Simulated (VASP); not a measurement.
Here is a VASP 6.6.1 calculation.

File INCAR:

```
SYSTEM = Bi
PREC     = Accurate       ! precision mode
ENCUT    = 500            ! plane-wave cutoff, eV
EDIFF    = 1E-6           ! SCF threshold, eV
ISMEAR   = 0              ! smearing method
SIGMA    = 0.1            ! smearing width, eV
LREAL    = .False.        ! projectors in reciprocal space
LASPH    = .True.         ! aspherical terms in the spheres
NELM     = 120            ! most SCF steps
ALGO     = Normal         ! electronic algorithm
ISIF     = 2              ! what is computed and relaxed
LWAVE    = .False.        ! write WAVECAR
LCHARG   = .False.        ! write CHGCAR
NBANDS   = 14             ! bands
GGA_COMPAT= .False.
```

File KPOINTS:

```
regular mesh
0
Gamma
  16 16 16
  0 0 0
```

File POSCAR:

```
Bi
1.0
   -1.9603607976      1.9603607976      1.9603607976
    1.9603607976     -1.9603607976      1.9603607976
    1.9603607976      1.9603607976     -1.9603607976
Bi
1
Direct
    0.0000000000      0.0000000000      0.0000000000
```

Potentials or basis: VASP PAW LDA potentials, release 64 (Bi_d).

Command:

```console
$ cat potpaw_LDA.64/Bi_d/POTCAR > POTCAR
$ mpirun -np 1 vasp_std > vasp.out
```

Problem. Estimate the pressure.

Solution. -1.6 GPa.

Problem. Predict the band gap on the k mesh.

Solution. Zero (an odd number of electrons rules out a gap without spin polarisation).

Caveat: spin-orbit coupling is left out, which moves the levels of the heavy elements.

Run time: the LDA single point behind this needed 28 s (wall time) on one MPI rank of Intel Xeon 8481C. The host was shared, so the time is rough.
